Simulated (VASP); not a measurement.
Input of a VASP 6.6.1 run:

INCAR

```
PREC = Accurate ; ENCUT = 520
EDIFF = 1E-6 ; ISMEAR = 0
SIGMA = 0.01 ; LREAL = False
LASPH = True ; NELM = 120
ALGO = Normal ; ISIF = 2
LWAVE = False ; LCHARG = True
GGA = PE ; LELF = True
LVHAR = True ; NBANDS = 15
GGA_COMPAT = False ; NELMDL = -8
```

File KPOINTS:

```
regular mesh
0
Gamma
  1 1 1
```

POSCAR

```
CO2
1.0
   12.0000000000      0.0000000000      0.0000000000
    0.0000000000     12.5000000000      0.0000000000
    0.0000000000      0.0000000000     13.0000000000
C O
1 2
Direct
    0.5000000000      0.5000000000      0.5000000000
    0.5000000000      0.5000000000      0.5900471973
    0.5000000000      0.5000000000      0.4099528027
```

Potentials or basis: VASP PAW PBE potentials, release 64 (C, O).

Run with:

```sh
$ cat potpaw_PBE.64/C/POTCAR potpaw_PBE.64/O/POTCAR > POTCAR
$ mpirun -np 1 vasp_gam > vasp.out
```

Task: What does it give for the largest force?

Result: 0.633 eV/Å.

Task: What does it give for the gap between the frontier levels?

Result: 8.06 eV.

Forces on the atoms (eV/Å):
```
C    0.000  0.000  0.000
O    0.000  0.000  0.633
O    0.000  0.000 -0.633
```

The PBE single point behind this (3 atoms in its input) took 2.9 min on one MPI rank of Intel Xeon 6975P-C (Granite Rapids). The host was shared with other jobs, which can slow a run.
